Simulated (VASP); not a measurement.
# AcTe (Fm-3m) in VASP: notebook, part 3 of 3

VASP 6.6.1. Earlier steps stand in the parts before.

### 6 Single point, PBEsol (37.39 Å³/atom)

This run uses another cell than the first one, of 37.39 Å³/atom.

INCAR

```
SYSTEM = AcTe
ALGO = Normal
EDIFF = 1E-6
ENCUT = 500
GGA = PS
GGA_COMPAT = .FALSE.
ISIF = 2
ISMEAR = 0
LASPH = .TRUE.
LCHARG = .TRUE.
LELF = .TRUE.
LMAXMIX = 6
LREAL = .FALSE.
LVHAR = .TRUE.
LWAVE = .FALSE.
NBANDS = 16
NELM = 200
PREC = Accurate
SIGMA = 0.05
```

KPOINTS

```
k-points
0
G
  8 8 8
  0 0 0
```

POSCAR

```
AcTe
1.0
    0.0000000000      3.3439318322      3.3439318322
    3.3439318322      0.0000000000      3.3439318322
    3.3439318322      3.3439318322      0.0000000000
Ac Te
1 1
Direct
    0.5000000000      0.5000000000      0.5000000000
    0.0000000000      0.0000000000      0.0000000000
```

Potentials or basis: VASP PAW PBE potentials, release 64 (Ac, Te).

Started as:

```
cat potpaw_PBE.64/Ac/POTCAR potpaw_PBE.64/Te/POTCAR > POTCAR
mpirun -np 1 vasp_std > vasp.out
```

OUTCAR:

```text
SYSTEM = AcTe
   EDIFF = 1E-6
   ENCUT = 500
   GGA = PS
   ISIF = 2
   ISMEAR = 0
   LASPH = .TRUE.
   LREAL = .FALSE.
   NELM = 200
   PREC = Accurate

 ion  position               nearest neighbor table
   1  0.500  0.500  0.500-   2 3.34   2 3.34   2 3.34   2 3.34   2 3.34   2 3.34
   2  0.000  0.000  0.000-   1 3.34   1 3.34   1 3.34   1 3.34   1 3.34   1 3.34

  LATTYP: Found a face centered cubic cell.
 ALAT       =     6.6878636644

  Lattice vectors:

 A1 = (   0.0000000000,   3.3439318322,   3.3439318322)
 A2 = (   3.3439318322,   0.0000000000,   3.3439318322)
 A3 = (   3.3439318322,   3.3439318322,   0.0000000000)

Analysis of symmetry for initial positions (statically):
=====================================================================
 Subroutine PRICEL returns:
 Original cell was already a primitive cell.

 Routine SETGRP: Setting up the symmetry group for a
 face centered cubic supercell.

 Subroutine GETGRP returns: Found 48 space group operations
 (whereof 48 operations were pure point group operations)
 out of a pool of 48 trial point group operations.

[... 162 lines left out ...]

 E-fermi :   7.1696     XC(G=0):  -9.5399

 val. band max:        7.1522264405   @ k =   0.3750   0.1250   0.0000
 cond. band min:       7.1921059347   @ k =   0.1250   0.0000   0.0000
 fundamental gap:      0.0398794943
 Fermi energy:         7.1696401880

 k-point     1 :       0.0000    0.0000    0.0000
  band No.  band energies     occupation
      1     -29.0189      2.00000
      2      -8.6847      2.00000
      3      -8.6847      2.00000
      4      -8.6847      2.00000
      5      -5.2337      2.00000
      6       4.5754      2.00000
[... 433 lines left out ...]
      3      -8.8134      2.00000
      4      -8.7461      2.00000
      5      -4.3245      2.00000
      6       2.3173      2.00000
[... 8 lines left out ...]
     15      11.1937      0.00000
     16      11.3471      0.00000

 [... further k-points ...]

------------------------ aborting loop because EDIFF is reached ----------------------------------------

  FORCE on cell =-STRESS in cart. coord.  units (eV):
  Direction    XX          YY          ZZ          XY          YZ          ZX
  --------------------------------------------------------------------------------------
  -------------------------------------------------------------------------------------
  Total       -0.9750357     -0.9750357     -0.9750357     -0.0000000      0.0000000      0.0000000
  in kB      -20.8895385    -20.8895385    -20.8895385     -0.0000000      0.0000000      0.0000000
  external PRESSURE =     -20.8895385 kB  Pullay stress =       0.0000000 kB

 VOLUME and BASIS-vectors are now :
 -----------------------------------------------------------------------------
  energy-cutoff  :      500.00
  volume of cell :       74.78
      direct lattice vectors                 reciprocal lattice vectors
     0.000000000  3.343931832  3.343931832    -0.149524579  0.149524579  0.149524579
     3.343931832  0.000000000  3.343931832     0.149524579 -0.149524579  0.149524579
     3.343931832  3.343931832  0.000000000     0.149524579  0.149524579 -0.149524579

 POSITION                                       TOTAL-FORCE (eV/Angst)
 -----------------------------------------------------------------------------------
      3.34393      3.34393      3.34393         0.000000      0.000000      0.000000
      0.00000      0.00000      0.00000        -0.000000     -0.000000     -0.000000
 -----------------------------------------------------------------------------------
    total drift:                                0.000000      0.000000      0.000000

  FREE ENERGIE OF THE ION-ELECTRON SYSTEM (eV)
  ---------------------------------------------------
  free  energy   TOTEN  =       -11.0236505059 eV

  energy  without entropy=      -11.0219464803  energy(sigma->0) =      -11.02279849
```

stdout:

```text
POSCAR found type information on POSCAR AcTe
 POSCAR found :  2 types and       2 ions
 scaLAPACK will be used
 -----------------------------------------------------------------------------
|                                                                             |
|                                                                             |
|     You enforced a specific xc type in the INCAR file but a different       |
|     I HOPE YOU KNOW WHAT YOU ARE DOING!                                     |
|                                                                             |
 -----------------------------------------------------------------------------

 LDA part: xc-table for (Slater+PW92), standard interpolation
 POSCAR, INCAR and KPOINTS ok, starting setup
 FFT: planning ... GRIDC
 FFT: planning ... GRID_SOFT
 FFT: planning ... GRID
 WAVECAR not read
 entering main loop
```

Wall time 18 s (1 thread of Intel Xeon 6975P-C (Granite Rapids), shared host); peak memory 0.23 GiB.

What came out:

```
Free energy            : -11.0237 eV
Pressure               : -2.1 GPa
Band gap on the k mesh : zero (an odd number of electrons rules out a gap without spin polarisation)
```

Caveat: the PAW data sets were made with another functional, which shifts forces and pressure a little; spin-orbit coupling is left out, which moves the levels of the heavy elements; an odd number of electrons without spin polarisation forces a metal; a magnetic or distorted state may lie lower.

### 7 Overview

| level | cell | smearing | gap on the mesh (eV) | pressure (GPa) |
| --- | --- | --- | --- | --- |
| PBEsol | a = 4.670 Å, angles 60.0°, 2 atoms | gaussian 0.05 eV | none | -0.1 |
| PBEsol+D3(BJ) | a = 4.668 Å, angles 60.0°, 2 atoms | gaussian 0.05 eV | none | -2.2 |
| PBEsol | a = 4.668 Å, angles 60.0°, 2 atoms | tetrahedron | none | 0.0 |
| PBEsol | a = 4.699 Å, angles 60.0°, 2 atoms | gaussian 0.05 eV | none | -1.1 |
| PBEsol | a = 4.729 Å, angles 60.0°, 2 atoms | gaussian 0.05 eV | none | -2.1 |

Alike in all rows: task single point; potentials or basis VASP PAW PBE potentials, release 64 (Ac, Te); no spin polarisation; k mesh 8 × 8 × 8; cutoff (eV) 500.

Caveats: the PAW data sets were made with another functional, which shifts forces and pressure a little; spin-orbit coupling is left out, which moves the levels of the heavy elements; an odd number of electrons without spin polarisation forces a metal; a magnetic or distorted state may lie lower; tetrahedron occupations give inexact forces and stress in metals (at least some runs).

Total energies depend on the potentials used, so only differences within one code and one set of settings carry meaning.

The gap in the log of VASP goes by the Fermi energy; the results here count the filled bands.